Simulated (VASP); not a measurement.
Input of a VASP 6.6.1 run:

INCAR

```
PREC     = Accurate       # precision mode
ENCUT    = 600            # plane-wave cutoff, eV
EDIFF    = 1E-6           # SCF threshold, eV
ISMEAR   = 0              # smearing method
SIGMA    = 0.02           # smearing width, eV
LREAL    = F              # projectors in reciprocal space
LASPH    = T              # aspherical terms in the spheres
NELM     = 100            # most SCF steps
ALGO     = Normal         # electronic algorithm
ISIF     = 3              # what is computed and relaxed
LWAVE    = F              # write WAVECAR
LCHARG   = F              # write CHGCAR
GGA      = PE             # functional
IBRION   = 2              # ionic algorithm
NSW      = 100            # ionic steps
EDIFFG   = -0.01          # ionic threshold
```

KPOINTS

```
regular mesh
0
Gamma
  4 4 4
```

The input POSCAR:

```
Y2GeS4
1.0
    0.0000000000      5.6554963653      5.6554963653
    5.6554963653      0.0000000000      5.6554963653
    5.6554963653      5.6554963653      0.0000000000
Y Ge S
4 2 8
Direct
    0.6250000000      0.6250000000      0.6250000000
    0.1250000000      0.6250000000      0.6250000000
    0.6250000000      0.1250000000      0.6250000000
    0.6250000000      0.6250000000      0.1250000000
    0.2500000000      0.2500000000      0.2500000000
    0.0000000000      0.0000000000      0.0000000000
    0.3820286407      0.8539140779      0.3820286407
    0.3820286407      0.3820286407      0.3820286407
    0.8539140779      0.3820286407      0.3820286407
    0.3820286407      0.3820286407      0.8539140779
    0.3960859221      0.8679713593      0.8679713593
    0.8679713593      0.3960859221      0.8679713593
    0.8679713593      0.8679713593      0.3960859221
    0.8679713593      0.8679713593      0.8679713593
```

Potentials or basis: VASP PAW PBE potentials, release 64 (Y_sv, Ge_d, S).

The run is started by

```sh
$ cat potpaw_PBE.64/Y_sv/POTCAR potpaw_PBE.64/Ge_d/POTCAR potpaw_PBE.64/S/POTCAR > POTCAR
$ mpirun -np 1 vasp_std > vasp.out
```

Problem. Predict the space group after relaxing (to 0.1 Å).

Solution. Fd-3m (No. 227).

Problem. What does it give for the relaxed volume?

Solution. 25.97 Å³/atom.

Problem. What does it give for the band gap on the k mesh?

Solution. 1.51 eV (least direct gap 1.55 eV).

Problem. What does it give for the relaxed cell?

Solution. a = 8.011 Å, b = 8.011 Å, c = 8.011 Å, α = 60.00°, β = 60.00°, γ = 60.00°.

The path:
```tsv
step	energy change (eV)	largest force (eV/Å)	pressure (GPa)	volume (Å³)
1	0.0000	0.1353	0.06	361.78
2	-0.0057	0.0756	0.07	362.26
3	-0.0085	0.0056	0.11	362.91
4	-0.0086	0.0064	-0.09	364.10
5	-0.0088	0.0010	0.00	363.57
```

A k mesh can miss the band edges.

Run time: the PBE cell relaxation behind this (14 atoms in its input) took 40 min (wall time) on one MPI rank of virtual AMD Turin. The host was shared with other jobs, which can slow a run.
